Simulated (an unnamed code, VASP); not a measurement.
# ScIn3Rh in VASP and in the unnamed code

File INCAR:

```
SYSTEM = ScIn3Rh
PREC = Accurate
ENCUT = 500
EDIFF = 1E-7
ISMEAR = 0
SIGMA = 0.1
LREAL = .False.
LASPH = .True.
NELM = 120
ALGO = Normal
ISIF = 3
LWAVE = .False.
LCHARG = .False.
GGA = PE
IBRION = 2
NSW = 90
EDIFFG = -0.04
GGA_COMPAT = .False.
NELMIN = 4
```

Contents of KPOINTS:

```
regular mesh
0
Gamma
  3 3 4
  0 0 0
```

File POSCAR:

```
ScIn3Rh
1.0
    5.8306651800      0.0000000000      0.0000000000
   -2.9153325900      5.0495041700      0.0000000000
    0.0000000000      0.0000000000      4.5326606600
Sc In Rh
1 3 1
Direct
    0.0000000000      0.0000000000      0.5000000000
    0.5000000000      0.0000000000      0.0000000000
    0.0000000000      0.5000000000      0.0000000000
    0.5000000000      0.5000000000      0.0000000000
    0.0000000000      0.0000000000      0.0000000000
```

Input for the unnamed code:

```yaml
crystal:
  lattice:
    - [5.83066518, 0.0, 0.0]
    - [-2.91533259, 5.04950417, 0.0]
    - [0.0, 0.0, 4.53266066]
  atoms:
    - { symbol: Sc, position: [0.0, 0.0, 0.5] }
    - { symbol: In, position: [0.5, 0.0, 0.0] }
    - { symbol: In, position: [0.0, 0.5, 0.0] }
    - { symbol: In, position: [0.5, 0.5, 0.0] }
    - { symbol: Rh, position: [0.0, 0.0, 0.0] }
basis:
  ecutwfc: 420
kpoints:
  mp_grid: { grid: [3, 3, 4] }
hamiltonian:
  xc: pbe
scf:
  occupations: { method: gaussian, width: 0.1 }
  lower_state_search: "off"
output:
  forces: true
  stress: true
  eigenvalues: true
relax:
  adjacent_minimum: "off"
  f_tol: 0.04
  max_steps: 70
  cell: { stress_tol: 0.4 }
```

Alike in both runs: task relaxation of cell and atoms; functional PBE; k mesh 3 × 3 × 4; occupations gaussian, width 0.1 eV; no spin polarisation.

|  | VASP | unnamed code |
| --- | --- | --- |
| version | VASP 6.6.1 | unnamed code |
| potentials or method | VASP PAW PBE potentials, release 64 (Sc_sv, In_d, Rh_pv) | scalar-relativistic, plane waves, PAW |
| plane-wave cutoff (eV) | 500 | 420 |
| valence electrons in the cell | 65 | 67 |

|  | VASP | unnamed code | unnamed code less VASP |
| --- | --- | --- | --- |
| gap on the k mesh at the Fermi level, each at its own relaxed structure (eV) | none | none | - |
| relaxed volume (Å³/atom) | 27.79 | 27.76 | -0.035 |
| relaxed length of the cell vector where the two differ most in proportion (Å) | 4.942 | 4.928 | -0.0143 |

A gap of «none» marks a metal or a gap that the smearing closes. VASP's potentials hold 65 valence electrons a cell and the unnamed code's 67, so a difference there can come from the potentials and not from the codes.

The k mesh is coarse, so the values compare programs but aren't converged.

Wall times: PBE cell relaxation in the unnamed code, 22 s on one thread. They ran on Intel Xeon 6975P-C (Granite Rapids). Each time covers all that its run computed. The hosts were shared with other jobs. The unnamed code was a development build.
